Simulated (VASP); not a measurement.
# B15N16 (a cell with a defect) in VASP: a series of runs

The runs below take B15N16 (a cell with a defect) through single point, with PBE.

Program: VASP 6.6.1. These are calculated values, not measurements. Logs are shortened: lines on timing, memory, paths and dates and some standing lists are left out, and cuts for length are marked.

### 1 The cell of the first run

The cell holds a defect, 31 atoms: a = 6.277 Å, b = 6.277 Å, c = 6.277 Å, α = 109.47°, β = 109.47°, γ = 109.47°.

### 2 Single point, PBE

INCAR

```
SYSTEM = B15N16
PREC = Accurate
ENCUT = 520
EDIFF = 1E-6
ISMEAR = -1
SIGMA = 0.01
LREAL = Auto
LASPH = .True.
NELM = 120
ALGO = Normal
ISIF = 2
LWAVE = .False.
LCHARG = .True.
GGA = PE
LELF = .True.
LVHAR = .True.
NELECT = 128.0
NBANDS = 84
GGA_COMPAT = .False.
```

KPOINTS

```
Automatic mesh
0
Gamma
  1 1 1
  0 0 0
```

POSCAR

```
B15N16
1.0
   -3.6241103800      3.6241103800     -3.6241103800
    3.6241103800      3.6241103800      3.6241103800
    3.6241103800     -3.6241103800     -3.6241103800
B N
15 16
Direct
   -0.0018247505     -0.0019136554      0.0065884601
    0.0104284286      0.2508499382      0.7526120976
    0.0104250187      0.5036150948      0.4998577153
   -0.0018301334      0.7575763838      0.2470926408
    0.2509397937      0.0103366580      0.7526156824
    0.2509311068      0.5036039025      0.2593422023
    0.2509324687      0.7508453355     -0.0001451412
    0.5036824301      0.0103354360      0.4998578171
    0.5036962580      0.2508445459      0.2593447765
    0.4914436831      0.4913553983     -0.0068730725
    0.4914403933      0.7441014385      0.7403621162
    0.7576714216     -0.0019069810      0.2471053756
    0.7509329747      0.2508443885     -0.0001466891
    0.7441977623      0.4913509517      0.7403638176
    0.7509335514      0.7508477854      0.4998589687
   -0.0236257014     -0.0237147914      0.2252986809
   -0.0010620044      0.2508491800      0.0041278053
    0.0072105801      0.5028462193      0.7518549098
   -0.0010657601      0.7551178501      0.4998551293
    0.2509338085     -0.0011542476      0.0041256687
    0.2509325033      0.2508436447      0.7744120717
    0.2509275602      0.5254021419      0.4998503301
    0.2509161008      0.7551095291      0.2478502428
    0.5029301267      0.0071072242      0.7518516276
    0.5254921554      0.2508469492      0.4998530305
    0.5029380471      0.5028490928      0.2561224606
    0.4946705835      0.7465844390     -0.0044063930
    0.7551932652     -0.0011553363      0.4998536067
    0.7552032674      0.2508493662      0.2478573247
    0.7466519293      0.4945669586     -0.0044272154
    0.7466634192      0.7465723136      0.7435890565
```

Potentials or basis: VASP PAW PBE potentials, release 64 (B, N).

Started as:

```
$ cat potpaw_PBE.64/B/POTCAR potpaw_PBE.64/N/POTCAR > POTCAR
$ mpirun -np 1 vasp_gam > vasp.out
```

OUTCAR:

```text
SYSTEM = B15N16
   PREC = Accurate
   ENCUT = 520
   EDIFF = 1E-6
   ISMEAR = -1
   LREAL = Auto
   LASPH = .True.
   NELM = 120
   ISIF = 2
   GGA = PE
   NELECT = 128.0

 ion  position               nearest neighbor table
   1  0.998  0.998  0.007-  16 1.47  20 1.59  17 1.59  31 1.60
   2  0.010  0.251  0.753-  21 1.47  18 1.59  28 1.59  17 1.60
   3  0.010  0.504  0.500-  22 1.47  18 1.59  29 1.59  19 1.60
   4  0.998  0.758  0.247-  16 1.47  23 1.59  19 1.59  30 1.60
   5  0.251  0.010  0.753-  21 1.47  24 1.59  19 1.59  20 1.60
   6  0.251  0.504  0.259-  22 1.47  17 1.59  26 1.59  23 1.60
   7  0.251  0.751  1.000-  18 1.55  20 1.55  27 1.55  23 1.55
   8  0.504  0.010  0.500-  25 1.47  24 1.59  23 1.59  28 1.60
   9  0.504  0.251  0.259-  25 1.47  20 1.59  26 1.59  29 1.60
  10  0.491  0.491  0.993-  21 1.47  30 1.59  27 1.59  26 1.60
  11  0.491  0.744  0.740-  22 1.47  31 1.59  27 1.59  24 1.60
  12  0.758  0.998  0.247-  16 1.47  28 1.59  29 1.59  27 1.60
  13  0.751  0.251  1.000-  30 1.55  17 1.55  29 1.55  24 1.55
  14  0.744  0.491  0.740-  25 1.47  30 1.59  31 1.59  18 1.60
  15  0.751  0.751  0.500-  26 1.55  19 1.55  28 1.55  31 1.55
  16  0.976  0.976  0.225-   4 1.47  12 1.47   1 1.47
  17  0.999  0.251  0.004-  13 1.55   6 1.59   1 1.59   2 1.60
  18  0.007  0.503  0.752-   7 1.55   2 1.59   3 1.59  14 1.60
  19  0.999  0.755  0.500-  15 1.55   4 1.59   5 1.59   3 1.60
  20  0.251  0.999  0.004-   7 1.55   1 1.59   9 1.59   5 1.60
  21  0.251  0.251  0.774-   2 1.47   5 1.47  10 1.47
  22  0.251  0.525  0.500-   3 1.47  11 1.47   6 1.47
  23  0.251  0.755  0.248-   7 1.55   4 1.59   8 1.59   6 1.60
  24  0.503  0.007  0.752-  13 1.55   8 1.59   5 1.59  11 1.60
  25  0.525  0.251  0.500-  14 1.47   9 1.47   8 1.47
  26  0.503  0.503  0.256-  15 1.55   9 1.59   6 1.59  10 1.60
  27  0.495  0.747  0.996-   7 1.55  11 1.59  10 1.59  12 1.60
  28  0.755  0.999  0.500-  15 1.55  12 1.59   2 1.59   8 1.60
  29  0.755  0.251  0.248-  13 1.55  12 1.59   3 1.59   9 1.60
  30  0.747  0.495  0.996-  13 1.55  14 1.59  10 1.59   4 1.60
  31  0.747  0.747  0.744-  15 1.55  11 1.59  14 1.59   1 1.60

  LATTYP: Found a body centered cubic cell.
 ALAT       =     7.2482207600

  Lattice vectors:

 A1 = (  -3.6241103800,   3.6241103800,  -3.6241103800)
 A2 = (   3.6241103800,   3.6241103800,   3.6241103800)
 A3 = (   3.6241103800,  -3.6241103800,  -3.6241103800)

Analysis of symmetry for initial positions (statically):
=====================================================================
 Subroutine PRICEL returns:
 Original cell was already a primitive cell.

[... 156 lines left out ...]
   LREAL  =      T    real-space projection
   EDIFFG = 0.1E-04   stopping-criterion for IOM
   NSW    =      0    number of steps for IOM
   IBRION =     -1    ionic relax: 0-MD 1-quasi-New 2-CG
   NFREE  =      0    steps in history (QN), initial steepest desc. (CG)
   ISIF   =      2    stress and relaxation
   ISYM   =      2    0-nonsym 1-usesym 2-fastsym
   POTIM  = 0.5000    time-step for ionic-motion
   TEBEG  =    0.0;   TEEND  =   0.0 temperature during run
   PSTRESS=    0.0 pullay stress
   NELECT =     128.0000    total number of electrons
   NUPDOWN=      -1.0000    fix difference up-down
   EMIN   =  10.00;   EMAX   =-10.00  energy-range for DOS
   EFERMI =   0.00;   METHOD = LEGACY
   ISMEAR =    -1;   SIGMA  =   0.01  broadening in eV -4-tet -1-fermi 0-gaus
   EFERMI_NEDOS =   21; number of points for ismear=-14 and -15
   IALGO  =     38    algorithm
   IMIX   =      4    mixing-type and parameters
     AMIX     =   0.40;   BMIX     =  1.00
     AMIX_MAG =   1.60;   BMIX_MAG =  1.00
  volume/ion in A,a.u.               =       6.14        41.45
  Fermi-wavevector in a.u.,A,eV,Ry     =   1.434135  2.710122 27.983695  2.056744
  Thomas-Fermi vector in A             =   2.553577
   LORBIT       =      0    0 simple, 1 ext, 2 COOP (PROOUT), +10 PAW based schemes
   GGA     = PE    functional components
[... 5 lines left out ...]
 non-spin polarized calculation
  energy-cutoff  :      520.00
  volume of cell :      190.40
 maximum number of plane-waves:      2545
 NGX is ok and might be reduce to    48
   NGX = 23   NGY = 23   NGZ = 23

 number of electron     127.9999997 magnetization

 Free energy of the ion-electron system (eV)
  ---------------------------------------------------
  ext. energy  EPLUGINS =         0.00000000
  ---------------------------------------------------
  free energy    TOTEN  =      -238.28898413 eV

  energy without entropy =     -238.28898413  energy(sigma->0) =     -238.28898413

 E-fermi :   8.5233     XC(G=0): -12.6994

 val. band max:        8.2050607546   @ k =   0.0000   0.0000   0.0000
 cond. band min:      11.5101195608   @ k =   0.0000   0.0000   0.0000
 fundamental gap:      3.3050588062
 Fermi energy:         8.5233186039

 k-point     1 :       0.0000    0.0000    0.0000
  band No.  band energies     occupation
      1     -13.2878      2.00000
      2     -10.0188      2.00000
      3     -10.0188      2.00000
      4      -9.7708      2.00000
      5      -9.7707      2.00000
      6      -9.7707      2.00000
[... 68 lines left out ...]
     75      16.1376      0.00000
     76      16.1376      0.00000
 [bands above 76 left out]

------------------------ aborting loop because EDIFF is reached ----------------------------------------

  FORCE on cell =-STRESS in cart. coord.  units (eV):
  Direction    XX          YY          ZZ          XY          YZ          ZX
  --------------------------------------------------------------------------------------
  -------------------------------------------------------------------------------------
  Total       44.2545077     44.2489560     44.2546383      0.0010946     -0.0005854      0.0006810
  in kB      372.3950122    372.3482949    372.3961114      0.0092110     -0.0049257      0.0057303
  external PRESSURE =     372.3798062 kB  Pullay stress =       0.0000000 kB

 VOLUME and BASIS-vectors are now :
 -----------------------------------------------------------------------------
  energy-cutoff  :      520.00
  volume of cell :      190.40
      direct lattice vectors                 reciprocal lattice vectors
    -3.624110380  3.624110380 -3.624110380     0.000000000  0.137964893 -0.137964893
     3.624110380  3.624110380  3.624110380     0.137964893  0.137964893  0.000000000
     3.624110380 -3.624110380 -3.624110380     0.137964893  0.000000000 -0.137964893

 POSITION                                       TOTAL-FORCE (eV/Angst)
 -----------------------------------------------------------------------------------
      0.02356      7.21080     -0.02420        -0.006985      0.024050      0.007329
      3.59886     -1.78065     -1.85624         0.007424     -0.007633      0.022919
      3.59891      0.05140     -0.02416         0.006013     -0.023630      0.007141
      0.02355      5.46753     -1.76743        -0.007507     -0.006946     -0.023192
      1.85559     -1.78067     -3.59953        -0.022668     -0.007167     -0.006801
      1.85560      1.79463     -0.02417        -0.022513      0.007443      0.006934
[... 23 lines left out ...]
      2.69448      0.89025     -4.52165         0.008635      0.008590      0.001965
      2.69452      2.71680     -2.69518         0.007792     -0.002433     -0.007523
 -----------------------------------------------------------------------------------
    total drift:                                0.000186     -0.008740     -0.001003

  FREE ENERGIE OF THE ION-ELECTRON SYSTEM (eV)
  ---------------------------------------------------
  free  energy   TOTEN  =      -238.2889841282 eV

  energy  without entropy=     -238.2889841282  energy(sigma->0) =     -238.28898413
```

OSZICAR:

```text
N       E                     dE             d eps       ncg     rms          rms(c)
DAV:   1     0.108131130810E+04    0.10813E+04   -0.80352E+04   168   0.158E+03
DAV:   2    -0.184468312137E+03   -0.12658E+04   -0.11694E+04   228   0.404E+02
DAV:   3    -0.258644780728E+03   -0.74176E+02   -0.73651E+02   200   0.101E+02
DAV:   4    -0.259817198964E+03   -0.11724E+01   -0.11692E+01   200   0.131E+01
DAV:   5    -0.259840443089E+03   -0.23244E-01   -0.23199E-01   208   0.170E+00    0.293E+01
DAV:   6    -0.239760196327E+03    0.20080E+02   -0.64438E+01   192   0.256E+01    0.132E+01
DAV:   7    -0.238585277737E+03    0.11749E+01   -0.50362E+00   216   0.843E+00    0.834E+00
DAV:   8    -0.238293727728E+03    0.29155E+00   -0.10057E+00   200   0.370E+00    0.164E+00
DAV:   9    -0.238288632860E+03    0.50949E-02   -0.96503E-02   216   0.141E+00    0.495E-01
DAV:  10    -0.238288675352E+03   -0.42491E-04   -0.46293E-02   216   0.724E-01    0.236E-01
DAV:  11    -0.238288728469E+03   -0.53118E-04   -0.62314E-03   200   0.338E-01    0.115E-01
DAV:  12    -0.238288971313E+03   -0.24284E-03   -0.66393E-04   200   0.117E-01    0.421E-02
DAV:  13    -0.238288987336E+03   -0.16022E-04   -0.63679E-05   208   0.332E-02    0.192E-02
DAV:  14    -0.238288983618E+03    0.37176E-05   -0.27538E-05   200   0.229E-02    0.525E-03
DAV:  15    -0.238288984128E+03   -0.50996E-06   -0.85519E-06   192   0.109E-02
   1 F= -.23828898E+03 E0= -.23828898E+03  d E =-.295954E-13
```

stdout:

```text
POSCAR found type information on POSCAR B N
 POSCAR found :  2 types and      31 ions
 scaLAPACK will be used
 LDA part: xc-table for (Slater+PW92), standard interpolation
 POSCAR, INCAR and KPOINTS ok, starting setup
 FFT: planning ... GRIDC
 FFT: planning ... GRID_SOFT
 FFT: planning ... GRID
 WAVECAR not read
 entering main loop
 the old and the new charge density differ
 old charge density:   125.00000 new  128.00000
    0.293E+01
```

Run time: 25 s. Hardware: 1 thread of AMD EPYC 9R45 (Zen 5), shared host; peak memory 0.28 GiB.

What came out:

- Free energy: -238.2890 eV
- Largest force: 0.026 eV/Å

Forces in eV/Å, atoms in the order of the input:
```
B   -0.007  0.024  0.007
B    0.007 -0.008  0.023
B    0.006 -0.024  0.007
B   -0.008 -0.007 -0.023
B   -0.023 -0.007 -0.007
B   -0.023  0.007  0.007
B    0.000 -0.002 -0.001
B   -0.008 -0.023 -0.007
B   -0.007  0.007  0.024
B    0.007  0.024 -0.007
B    0.008  0.008 -0.023
B    0.023 -0.007  0.008
B    0.000 -0.002  0.000
B    0.023  0.008 -0.007
B    0.000 -0.002  0.000
N    0.004  0.004 -0.003
N   -0.009  0.008 -0.003
N   -0.003 -0.008  0.009
N   -0.007  0.003 -0.008
N    0.003  0.008  0.008
N   -0.003  0.003  0.003
N   -0.003 -0.003 -0.004
N    0.003 -0.006 -0.009
N   -0.007 -0.007  0.003
N    0.003 -0.004  0.003
N   -0.008 -0.004  0.008
N   -0.004  0.007 -0.008
N    0.008  0.004  0.007
N    0.008 -0.008 -0.004
N    0.009  0.009  0.002
N    0.008 -0.002 -0.008
```

Caveat: the k points lie up to 1.23 Å⁻¹ apart; the cell carries a net charge on a neutralising background, which shifts energy and pressure; the cell is charged against a uniform background, so pressure and absolute levels hang on convention.

### 3 Single point, PBE

Edit INCAR of step 2 so:

```diff
@@ -12,8 +12,6 @@
 LWAVE = .False.
-LCHARG = .True.
+LCHARG = .False.
 GGA = PE
-LELF = .True.
-LVHAR = .True.
+NBANDS = 84
 NELECT = 128.0
-NBANDS = 84
 GGA_COMPAT = .False.
```

KPOINTS is that of step 2.

POSCAR

```
B15N16
1.0
   -3.6241103800      3.6241103800     -3.6241103800
    3.6241103800      3.6241103800      3.6241103800
    3.6241103800     -3.6241103800     -3.6241103800
B N
15 16
Direct
    0.2407176442      0.2404893125      0.4931505104
    0.0001962446      0.2526831599      0.7593680986
    0.0001848025      0.4999533831      0.4998835516
    0.0001825174      0.7594383022      0.2526157393
    0.2529183955     -0.0000352732      0.7593661246
    0.2407097164      0.4932143902      0.2404159629
    0.2529190909      0.7594269531     -0.0001161875
    0.5001843263     -0.0000429069      0.4998847974
    0.4934384110      0.2404759207      0.2404124254
    0.5001835640      0.4999535976     -0.0001059806
    0.5069329416      0.7472353562      0.7471604905
    0.7596671125     -0.0000489655      0.2526127756
    0.7596581009      0.2526896930     -0.0001140597
    0.7474678376      0.5067077519      0.7471617231
    0.7474613332      0.7472340256      0.5066514736
    0.0002076403     -0.0000250012      0.2744232553
    0.0001878081      0.2744873643     -0.0001107676
    0.0001956741      0.5042299769      0.7478903901
    0.0001768638      0.7479612990      0.5041549778
    0.2747113121     -0.0000503059     -0.0001210394
    0.2521915428      0.2519596996      0.7561680793
    0.2439205429      0.4956911734      0.4956159658
    0.2521836511      0.7562288691      0.2518843050
    0.5044599259     -0.0000344977      0.7478901635
    0.4959170084      0.2436927639      0.4956139225
    0.4959155540      0.4956858814      0.2436312691
    0.5044520785      0.7479567742     -0.0001072917
    0.7481923248     -0.0000569169      0.5041528806
    0.7564558592      0.2519522716      0.2518819581
    0.7481874494      0.5042223480     -0.0001098736
    0.7256737386      0.7254503976      0.7253904811
```

Potentials or basis: VASP PAW PBE potentials, release 64 (B, N).

Started as:

```
$ cat potpaw_PBE.64/B/POTCAR potpaw_PBE.64/N/POTCAR > POTCAR
$ mpirun -np 1 vasp_gam > vasp.out
```

Run time: 23 s. Hardware: 1 thread of AMD EPYC 9R45 (Zen 5), shared host; peak memory 0.28 GiB.

It converged, with:

* Free energy: -238.2890 eV
* Largest force: 0.021 eV/Å

Forces in eV/Å, atoms in the order of the input:
```
B    0.007  0.019 -0.007
B   -0.018  0.007  0.008
B    0.000  0.001  0.000
B   -0.019 -0.007 -0.008
B   -0.008  0.006  0.019
B    0.006  0.007 -0.018
B   -0.006 -0.018 -0.007
B   -0.001  0.001 -0.001
B    0.018  0.007 -0.006
B    0.000  0.001 -0.001
B    0.019 -0.007  0.006
B    0.008 -0.007  0.018
B    0.006 -0.018  0.006
B   -0.006 -0.008 -0.018
B   -0.008  0.018  0.008
N   -0.001 -0.002  0.002
N    0.000 -0.001  0.000
N    0.002 -0.010 -0.008
N    0.002  0.009  0.008
N    0.002  0.000  0.000
N   -0.010 -0.002  0.010
N   -0.001  0.009 -0.009
N   -0.009 -0.010  0.002
N    0.009 -0.010 -0.002
N    0.009  0.009  0.001
N    0.009 -0.002 -0.009
N    0.008  0.004  0.008
N   -0.006  0.010 -0.001
N   -0.002 -0.010  0.009
N   -0.008  0.003 -0.008
N   -0.001  0.000  0.000
```

Levels at points of the mesh, in eV from the Fermi level:
| k point | band 60 | band 61 | band 62 | band 63 | band 64 | band 65 | band 66 | band 67 | band 68 | band 69 |
| --- | --- | --- | --- | --- | --- | --- | --- | --- | --- | --- |
| (0.00, 0.00, 0.00) | -2.26 | -2.26 | -0.32 | -0.32 | -0.32 | 2.99 | 2.99 | 2.99 | 7.15 | 7.16 |

Caveat: the k points lie up to 1.23 Å⁻¹ apart; the cell carries a net charge on a neutralising background, which shifts energy and pressure; the cell is charged against a uniform background, so pressure and absolute levels hang on convention.

### 4 Single point, PBE

INCAR

```
SYSTEM = B15N16
PREC = Accurate
ENCUT = 520
EDIFF = 1E-6
ISMEAR = -1
SIGMA = 0.01
LREAL = Auto
LASPH = .TRUE.
NELM = 120
ALGO = Normal
ISIF = 2
LWAVE = .FALSE.
LCHARG = .FALSE.
GGA = PE
NELECT = 128.0
NBANDS = 84
GGA_COMPAT = .FALSE.
```

KPOINTS

```
regular mesh
0
G
  1 1 1
  0 0 0
```

POSCAR

```
B15N16
1.0
   -3.6241103800      3.6241103800     -3.6241103800
    3.6241103800      3.6241103800      3.6241103800
    3.6241103800     -3.6241103800     -3.6241103800
B N
15 16
Direct
   -0.0018247237     -0.0019137110      0.0065885135
    0.0104283524      0.2508498375      0.7526120107
    0.0104250412      0.5036151796      0.4998577058
   -0.0018301043      0.7575764014      0.2470926396
    0.2509397906      0.0103366057      0.7526157357
    0.2509310988      0.5036038665      0.2593422665
    0.2509324785      0.7508452323     -0.0001451391
    0.5036825065      0.0103355020      0.4998578437
    0.5036963030      0.2508445949      0.2593448878
    0.4914436409      0.4913553433     -0.0068731350
    0.4914404677      0.7441015083      0.7403622458
    0.7576714592     -0.0019069507      0.2471053324
    0.7509329779      0.2508443189     -0.0001466567
    0.7441978078      0.4913509284      0.7403637634
    0.7509335298      0.7508477156      0.4998589475
   -0.0236256601     -0.0237147854      0.2252986014
   -0.0010619158      0.2508492857      0.0041279096
    0.0072105972      0.5028461633      0.7518548593
   -0.0010657788      0.7551178670      0.4998550844
    0.2509338581     -0.0011542143      0.0041257022
    0.2509324785      0.2508436291      0.7744121193
    0.2509276497      0.5254021816      0.4998503936
    0.2509160607      0.7551094512      0.2478502048
    0.5029300460      0.0071071235      0.7518515482
    0.5254921347      0.2508469403      0.4998530150
    0.5029380479      0.5028491985      0.2561224418
    0.4946705017      0.7465843245     -0.0044064607
    0.7551933338     -0.0011553180      0.4998537048
    0.7552032673      0.2508494236      0.2478572410
    0.7466519273      0.4945670281     -0.0044271554
    0.7466633784      0.7465723216      0.7435891067
```

Started as:

```
$ cat potpaw_PBE.64/B/POTCAR potpaw_PBE.64/N/POTCAR > POTCAR
$ mpirun -np 1 vasp_gam > vasp.out
```

Wall time 23 s (1 thread of AMD EPYC 9R45 (Zen 5), shared host); peak memory 0.28 GiB.

It converged, with:

| Property | Result |
| --- | --- |
| Free energy | -238.2890 eV |
| Largest force | 0.026 eV/Å |

Forces on the atoms (eV/Å):
```
B   -0.007  0.024  0.007
B    0.007 -0.008  0.023
B    0.006 -0.024  0.007
B   -0.008 -0.007 -0.023
B   -0.023 -0.007 -0.007
B   -0.023  0.007  0.007
B    0.000 -0.002 -0.001
B   -0.008 -0.023 -0.007
B   -0.007  0.007  0.024
B    0.007  0.024 -0.007
B    0.008  0.008 -0.023
B    0.023 -0.007  0.008
B    0.000 -0.002  0.000
B    0.023  0.008 -0.007
B    0.000 -0.002  0.000
N    0.004  0.004 -0.003
N   -0.009  0.008 -0.003
N   -0.003 -0.008  0.009
N   -0.007  0.003 -0.008
N    0.003  0.008  0.008
N   -0.003  0.003  0.003
N   -0.003 -0.003 -0.004
N    0.003 -0.006 -0.009
N   -0.007 -0.007  0.003
N    0.003 -0.004  0.003
N   -0.008 -0.004  0.008
N   -0.004  0.007 -0.008
N    0.008  0.004  0.007
N    0.008 -0.008 -0.004
N    0.009  0.009  0.002
N    0.008 -0.002 -0.008
```

Levels at points of the mesh, in eV from the Fermi level:
```tsv
k point	band 61	band 62	band 63	band 64	band 65	band 66	band 67	band 68
(0.00, 0.00, 0.00)	-2.25	-0.32	-0.32	-0.32	2.99	2.99	2.99	7.15
```

Caveat: the k points lie up to 1.23 Å⁻¹ apart; the cell carries a net charge on a neutralising background, which shifts energy and pressure; the cell is charged against a uniform background, so pressure and absolute levels hang on convention.

(Part 1 of 2 ends here.)
